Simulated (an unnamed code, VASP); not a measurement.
# Two plane-wave programs on In3GaAs4

File INCAR:

```
SYSTEM = In3GaAs4
PREC = Accurate
ENCUT = 600
EDIFF = 1E-6
ISMEAR = 0
SIGMA = 0.1
LREAL = .FALSE.
LASPH = .TRUE.
NELM = 80
ALGO = Fast
ISIF = 3
LWAVE = .FALSE.
LCHARG = .FALSE.
GGA = PE
IBRION = 2
NSW = 100
EDIFFG = -0.01
```

The input KPOINTS:

```
Automatic mesh
0
G
  6 6 6
  0 0 0
```

File POSCAR:

```
In3GaAs4
1.0
    6.0876358999      0.0000000000      0.0000000000
    0.0000000000      6.0876358999      0.0000000000
    0.0000000000      0.0000000000      6.0876358999
In Ga As
3 1 4
Direct
    0.5000000000      0.0000000000      0.5000000000
    0.0000000000      0.5000000000      0.5000000000
    0.5000000000      0.5000000000      0.0000000000
    0.0000000000      0.0000000000      0.0000000000
    0.7599137859      0.7599137859      0.2400862141
    0.7599137859      0.2400862141      0.7599137859
    0.2400862141      0.7599137859      0.7599137859
    0.2400862141      0.2400862141      0.2400862141
```

Input for the unnamed code:

```yaml
crystal:
  lattice:
    - [6.0876358999, 0.0, 0.0]
    - [0.0, 6.0876358999, 0.0]
    - [0.0, 0.0, 6.0876358999]
  atoms:
    - { symbol: In, position: [0.5, 0.0, 0.5] }
    - { symbol: In, position: [0.0, 0.5, 0.5] }
    - { symbol: In, position: [0.5, 0.5, 0.0] }
    - { symbol: Ga, position: [0.0, 0.0, 0.0] }
    - { symbol: As, position: [0.7599137859, 0.7599137859, 0.2400862141] }
    - { symbol: As, position: [0.7599137859, 0.2400862141, 0.7599137859] }
    - { symbol: As, position: [0.2400862141, 0.7599137859, 0.7599137859] }
    - { symbol: As, position: [0.2400862141, 0.2400862141, 0.2400862141] }
basis:
  ecutwfc: 420
kpoints:
  mp_grid: { grid: [6, 6, 6] }
hamiltonian:
  xc: pbe
scf:
  occupations: { method: gaussian, width: 0.1 }
output:
  forces: true
  stress: true
  eigenvalues: true
relax:
  adjacent_minimum: "off"
  f_tol: 0.01
  max_steps: 80
  cell: { stress_tol: 0.05 }
```

Alike in both runs: task relaxation of cell and atoms; functional PBE; k mesh 6 × 6 × 6; occupations gaussian, width 0.1 eV; no spin polarisation.

|  | VASP | unnamed code |
| --- | --- | --- |
| version | VASP 6.6.1 | unnamed code |
| potentials or method | VASP PAW PBE potentials, release 64 (In_d, Ga_d, As) | scalar-relativistic, plane waves, PAW |
| plane-wave cutoff (eV) | 600 | 420 |
| valence electrons in the cell | 72 | 112 |

```csv
,VASP,unnamed code,unnamed code less VASP
"gap on the k mesh at the Fermi level, each at its own relaxed structure (eV)",none,none,-
relaxed volume (Å³/atom),28.10,28.06,-0.050
relaxed length of the cell vector where the two differ most in proportion (Å),6.081,6.077,-0.0036
```

A gap of «none» marks a metal or a gap that the smearing closes. VASP's potentials hold 72 valence electrons a cell and the unnamed code's 112, so a difference there can come from the potentials and not from the codes.

Time and hardware:

- unnamed code: 150 s of wall time on 1 thread of an Arm Neoverse V1, started by `dft run input.yaml --threads 1 --pin off --max-ram 2560MiB --backend cpu --events-out ev --progress --plain --runs-dir out`.

Each time is that of a single run on a host shared with other jobs, which can slow it. The unnamed code's time covers its whole relaxation, of 4 steps. The unnamed code was a development build. These times show the scale of the cost.
